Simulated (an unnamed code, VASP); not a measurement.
## SiNi2 in VASP and in the unnamed code

```
Si Ni
1.0
     3.86955    0.00000    0.00000
    -1.93477    3.35112    0.00000
     0.00000    0.00000    4.92681
Si Ni
2 4
Direct
  0.33333 0.66667 0.75000
  0.66667 0.33333 0.25000
  0.00000 0.00000 0.00000
  0.00000 0.00000 0.50000
  0.33333 0.66667 0.25000
  0.66667 0.33333 0.75000
```

Alike in both runs: functional r2SCAN; k mesh 12 × 12 × 8; occupations gaussian, width 0.1 eV; no spin polarisation.

The unnamed code relaxed the structure, and its values are those at the end. VASP's run is a single point on that final structure, the one shown.

```csv
,VASP,unnamed code
version,VASP 6.6.1,unnamed code
potentials or method,"VASP PAW PBE potentials, release 64 (Si, Ni)","scalar-relativistic, plane waves, PAW"
plane-wave cutoff (eV),520,500
valence electrons in the cell,48,80
```

```tsv
	VASP	unnamed code	unnamed code less VASP
gap on the k mesh at the Fermi level (eV)	none	none	-
pressure (GPa)	0.3	0.0	-0.30
```

VASP's potentials were made for PBE, not for r2SCAN. A gap of «none» marks a metal or a gap that the smearing closes. VASP's potentials hold 48 valence electrons a cell and the unnamed code's 80, so a difference there can come from the potentials and not from the codes.

Cost of the runs:

- unnamed code: 7.8 min of wall time on 1 thread of an Intel Xeon at 2.5 GHz (Skylake/Cascade Lake), started by `dft run input.yaml --threads 1 --pin off --max-ram 2560MiB --backend cpu --events-out ev --progress --plain --runs-dir out`.

Each run was timed once on a shared host, so it is rough. The unnamed code's time covers its whole relaxation, of 6 steps. The unnamed code was a development build.
